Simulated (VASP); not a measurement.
# Mg (P6_3/mmc) in VASP: notebook

Mg is run at these levels: PBE; tasks: single point, relaxation of cell and atoms.

Everything below comes from runs of VASP 6.6.1. Logs are shortened: lines on timing, memory, paths and dates and some standing lists are left out, and cuts for length are marked.

### Step 1. The cell of the first run

The structure is hexagonal, space group P6_3/mmc (No. 194). The conventional cell has a = 3.189 Å, b = 3.189 Å, c = 5.197 Å, α = 90.00°, β = 90.00°, γ = 120.00°. Within 4.2 Å of Mg (site symmetry -6m2) lie 12 Mg at 3.18 to 3.19 Å.

### Step 2. Single point, PBE

INCAR reads:

```
SYSTEM = Mg
PREC = Accurate
ENCUT = 600
EDIFF = 1E-6
ISMEAR = 1
SIGMA = 0.05
LREAL = .FALSE.
LASPH = .TRUE.
NELM = 120
ALGO = Normal
ISIF = 2
LWAVE = .FALSE.
LCHARG = .FALSE.
GGA = PE
NBANDS = 9
GGA_COMPAT = .FALSE.
```

KPOINTS reads:

```
regular mesh
0
G
  9 9 5
  0 0 0
```

POSCAR reads:

```
Mg
1.0
    3.1894127922      0.0000000000      0.0000000000
   -1.5947063961      2.7621125012      0.0000000000
    0.0000000000      0.0000000000      5.1971929677
Mg
2
Direct
    0.3333333333      0.6666666667      0.2500000000
    0.6666666667      0.3333333333      0.7500000000
```

Potentials or basis: VASP PAW PBE potentials, release 64 (Mg).

Run with:

```sh
$ cat potpaw_PBE.64/Mg/POTCAR > POTCAR
$ mpirun -np 1 vasp_std > vasp.out
```

OUTCAR:

```text
SYSTEM = Mg
   PREC = Accurate
   ENCUT = 600
   EDIFF = 1E-6
   ISMEAR = 1
   LREAL = .FALSE.
   LASPH = .TRUE.
   NELM = 120
   ISIF = 2
   GGA = PE

 ion  position               nearest neighbor table
   1  0.333  0.667  0.250-   2 3.18   2 3.18   2 3.18   2 3.18   2 3.18   2 3.18
   2  0.667  0.333  0.750-   1 3.18   1 3.18   1 3.18   1 3.18   1 3.18   1 3.18

  LATTYP: Found a hexagonal cell.
 ALAT       =     3.1894127922
 C/A-ratio  =     1.6295140536

  Lattice vectors:

 A1 = (   3.1894127922,   0.0000000000,   0.0000000000)
 A2 = (  -1.5947063961,   2.7621125012,   0.0000000000)
 A3 = (   0.0000000000,   0.0000000000,   5.1971929677)

Analysis of symmetry for initial positions (statically):
=====================================================================
 Subroutine PRICEL returns:
 Original cell was already a primitive cell.

 Routine SETGRP: Setting up the symmetry group for a
 hexagonal supercell.

 Subroutine GETGRP returns: Found 24 space group operations
 (whereof 12 operations were pure point group operations)
 out of a pool of 24 trial point group operations.

The static configuration has the point symmetry D_3d.
 The point group associated with its full space group is D_6h.

Analysis of symmetry for dynamics (positions and initial velocities):
=====================================================================
 Subroutine PRICEL returns:
 Original cell was already a primitive cell.

 Routine SETGRP: Setting up the symmetry group for a
 hexagonal supercell.

 Subroutine GETGRP returns: Found 24 space group operations
 (whereof 12 operations were pure point group operations)
 out of a pool of 24 trial point group operations.

The dynamic configuration has the point symmetry D_3d.
 The point group associated with its full space group is D_6h.

 Subroutine INISYM returns: Found 24 space group operations
 (whereof 12 operations are pure point group operations),
 and found     1 'primitive' translations

----------------------------------------------------------------------------------------

                                     Primitive cell

  volume of cell :      45.7848

  direct lattice vectors                    reciprocal lattice vectors
     3.189412792  0.000000000  0.000000000     0.313537339  0.181020867  0.000000000
    -1.594706396  2.762112501  0.000000000     0.000000000  0.362041734  0.000000000
     0.000000000  0.000000000  5.197192968     0.000000000  0.000000000  0.192411559
[... 89 lines left out ...]
   NFREE  =      0    steps in history (QN), initial steepest desc. (CG)
   ISIF   =      2    stress and relaxation
   ISYM   =      2    0-nonsym 1-usesym 2-fastsym
   POTIM  = 0.5000    time-step for ionic-motion
   TEBEG  =    0.0;   TEEND  =   0.0 temperature during run
   PSTRESS=    0.0 pullay stress
   NELECT =       4.0000    total number of electrons
   NUPDOWN=      -1.0000    fix difference up-down
   EMIN   =  10.00;   EMAX   =-10.00  energy-range for DOS
   EFERMI =   0.00;   METHOD = LEGACY
   ISMEAR =     1;   SIGMA  =   0.05  broadening in eV -4-tet -1-fermi 0-gaus
   EFERMI_NEDOS =   21; number of points for ismear=-14 and -15
   IALGO  =     38    algorithm
   IMIX   =      4    mixing-type and parameters
     AMIX     =   0.40;   BMIX     =  1.00
     AMIX_MAG =   1.60;   BMIX_MAG =  1.00
  volume/ion in A,a.u.               =      22.89       154.49
  Fermi-wavevector in a.u.,A,eV,Ry     =   0.726420  1.372735  7.179606  0.527686
  Thomas-Fermi vector in A             =   1.817389
   LORBIT       =      0    0 simple, 1 ext, 2 COOP (PROOUT), +10 PAW based schemes
   GGA     = PE    functional components
   LHFCALC =     F    Hartree Fock is set to
   AEXX    =    0.0000 exact exchange contribution
   IVDW    =     0    specifies the selected vdW correction
   LEPSILON=     F    determine dielectric tensor
   LRPA    =     F    only Hartree local field effects (RPA)
 non-spin polarized calculation
 Methfessel and Paxton  Order N= 1 SIGMA  =   0.05
  energy-cutoff  :      600.00
  volume of cell :       45.78
 maximum number of plane-waves:      1541
 NGX is ok and might be reduce to    28

 number of electron       4.0000000 magnetization

 Free energy of the ion-electron system (eV)
  ---------------------------------------------------
  ext. energy  EPLUGINS =         0.00000000
  ---------------------------------------------------
  free energy    TOTEN  =        -3.00731448 eV

  energy without entropy =       -3.00702955  energy(sigma->0) =       -3.00721950

 E-fermi :   2.6021     XC(G=0):  -8.5002

 val. band max:        2.5972416658   @ k =   0.4444  -0.0000   0.4000
 cond. band min:       2.7047613295   @ k =   0.4444   0.1111   0.4000
 fundamental gap:      0.1075196638
 Fermi energy:         2.6020823029

 k-point     1 :       0.0000    0.0000    0.0000
  band No.  band energies     occupation
      1      -4.2958      2.00000
      2       0.9418      2.00000
      3       1.3713      2.00000
      4      13.6417      0.00000
      5      13.6417      0.00000
      6      13.7707      0.00000
      7      13.7707      0.00000
      8      14.4732      0.00000
      9      16.1382      0.00000
[... 265 lines left out ...]
 k-point    24 :       0.3333    0.3333    0.2000
  band No.  band energies     occupation
      1       2.2414      2.00000
      2       2.2593      2.00000
      3       2.2593      2.00000
      4       5.3358      0.00000
      5       5.6663      0.00000
      6       5.6663      0.00000
      7       9.5316      0.00000
      8      10.1285      0.00000
      9      10.1285      0.00000

 [... further k-points ...]

------------------------ aborting loop because EDIFF is reached ----------------------------------------

  FORCE on cell =-STRESS in cart. coord.  units (eV):
  Direction    XX          YY          ZZ          XY          YZ          ZX
  --------------------------------------------------------------------------------------
  -------------------------------------------------------------------------------------
  Total       -0.0295024     -0.0295024     -0.0343941      0.0000000      0.0000000     -0.0000000
  in kB       -1.0323964     -1.0323964     -1.2035770      0.0000000      0.0000000     -0.0000000
  external PRESSURE =      -1.0894566 kB  Pullay stress =       0.0000000 kB

 VOLUME and BASIS-vectors are now :
 -----------------------------------------------------------------------------
  energy-cutoff  :      600.00
  volume of cell :       45.78
      direct lattice vectors                 reciprocal lattice vectors
     3.189412792  0.000000000  0.000000000     0.313537339  0.181020867  0.000000000
    -1.594706396  2.762112501  0.000000000     0.000000000  0.362041734  0.000000000
     0.000000000  0.000000000  5.197192968     0.000000000  0.000000000  0.192411559

 POSITION                                       TOTAL-FORCE (eV/Angst)
 -----------------------------------------------------------------------------------
     -0.00000      1.84141      1.29930        -0.000000      0.000000      0.000000
      1.59471      0.92070      3.89789         0.000000     -0.000000      0.000000
 -----------------------------------------------------------------------------------
    total drift:                                0.000000     -0.000000      0.000000

  FREE ENERGIE OF THE ION-ELECTRON SYSTEM (eV)
  ---------------------------------------------------
  free  energy   TOTEN  =        -3.0073144823 eV

  energy  without entropy=       -3.0070295501  energy(sigma->0) =       -3.00721950
```

OSZICAR:

```text
N       E                     dE             d eps       ncg     rms          rms(c)
DAV:   1     0.258851918233E+00    0.25885E+00   -0.14280E+03   648   0.355E+02
DAV:   2    -0.297175102489E+01   -0.32306E+01   -0.31461E+01   888   0.284E+01
DAV:   3    -0.302091179877E+01   -0.49161E-01   -0.49125E-01   826   0.309E+00
DAV:   4    -0.302107211824E+01   -0.16032E-03   -0.16032E-03   832   0.177E-01
DAV:   5    -0.302107302030E+01   -0.90205E-06   -0.90207E-06   830   0.125E-02    0.966E-01
DAV:   6    -0.301487862135E+01    0.61944E-02   -0.62137E-04   712   0.198E-01    0.619E-01
DAV:   7    -0.300730358088E+01    0.75750E-02   -0.24206E-03   668   0.345E-01    0.340E-02
DAV:   8    -0.300731588205E+01   -0.12301E-04   -0.16690E-05   894   0.248E-02    0.749E-03
DAV:   9    -0.300731471874E+01    0.11633E-05   -0.12192E-06   699   0.533E-03    0.608E-04
DAV:  10    -0.300731448232E+01    0.23642E-06   -0.53913E-09   380   0.454E-04
   1 F= -.30073145E+01 E0= -.30072195E+01  d E =-.284932E-03
```

Wall time 14 s (1 thread of Intel Xeon 8481C, shared host); peak memory 0.17 GiB.

What came out:

```yaml
Free_energy: -3.0073 eV
Pressure: -0.1 GPa
Band_gap_on_the_k_mesh: zero (bands 2 and 3 overlap by 2.25 eV)
```

Levels at points of the mesh, in eV from the Fermi level:
```tsv
k point	band 1	band 2	band 3	band 4	band 5	band 6	band 7
(0.00, 0.00, 0.00)	-6.90	-1.66	-1.23	11.04	11.04	11.17	11.17
```

### Step 3. Relaxation of cell and atoms, PBE

This run uses another cell than the first one, of 23.24 Å³/atom.

INCAR reads:

```
  PREC = Accurate
  ENCUT = 600
  EDIFF = 1E-7
  ISMEAR = 1
  SIGMA = 0.05
  LREAL = False
  LASPH = True
  NELM = 120
  ALGO = Normal
  ISIF = 3
  LWAVE = False
  LCHARG = False
  GGA = PE
  IBRION = 2
  NSW = 80
  EDIFFG = -0.03
  GGA_COMPAT = False
  NELMIN = 4
```

KPOINTS reads:

```
regular mesh
0
Gamma
  9 9 5
```

POSCAR reads:

```
Mg
1.0
    3.2093000000      0.0000000000      0.0000000000
   -1.6046500000      2.7793353300      0.0000000000
    0.0000000000      0.0000000000      5.2103000000
Mg
2
Direct
    0.3333333300      0.6666666700      0.2500000000
    0.6666666700      0.3333333300      0.7500000000
```

Potentials or basis: VASP PAW PBE potentials, release 64 (Mg).

Run with:

```sh
$ cat potpaw_PBE.64/Mg/POTCAR > POTCAR
$ mpirun -np 1 vasp_std > vasp.out
```

It took 16 s on 1 thread of Intel Xeon 8481C, shared host; peak memory 0.19 GiB.

Results (log left out):

| Property | Result |
| --- | --- |
| Free energy | -3.0073 eV |
| Relaxed volume | 22.92 Å³/atom |
| Relaxed cell | a = 3.191 Å, b = 3.191 Å, c = 5.197 Å, α = 90.00°, β = 90.00°, γ = 120.00° |
| Space group after relaxing (to 0.1 Å) | P6_3/mmc (No. 194) |
| Energy gained by relaxing | 0.9 meV/atom |
| Ionic steps | 2 |
| Pressure after relaxing | -0.2 GPa |
| Band gap on the k mesh | zero (bands 2 and 3 overlap by 2.25 eV) |

Step by step:
| step | energy change (eV) | largest force (eV/Å) | pressure (GPa) | volume (Å³) |
| --- | --- | --- | --- | --- |
| 1 | 0.0000 | 0.0000 | -0.65 | 46.47 |
| 2 | -0.0018 | 0.0000 | -0.16 | 45.85 |

Final structure:
```cif
data_structure
_symmetry_space_group_name_H-M 'P 1'
_symmetry_Int_Tables_number 1
_cell_length_a 3.1915
_cell_length_b 3.1915
_cell_length_c 5.1973
_cell_angle_alpha 90.000
_cell_angle_beta 90.000
_cell_angle_gamma 120.000
_cell_volume 45.85
loop_
_atom_site_label
_atom_site_type_symbol
_atom_site_fract_x
_atom_site_fract_y
_atom_site_fract_z
_atom_site_occupancy
Mg1 Mg 0.33333 0.66667 0.25000 1
Mg2 Mg 0.66667 0.33333 0.75000 1
```

Levels at points of the mesh, in eV from the Fermi level:
| k point | band 1 | band 2 | band 3 | band 4 | band 5 | band 6 |
| --- | --- | --- | --- | --- | --- | --- |
| (0.00, 0.00, 0.00) | -6.89 | -1.65 | -1.22 | 11.03 | 11.03 | 11.15 |

The gap in the log of VASP goes by the Fermi energy; the results here count the filled bands.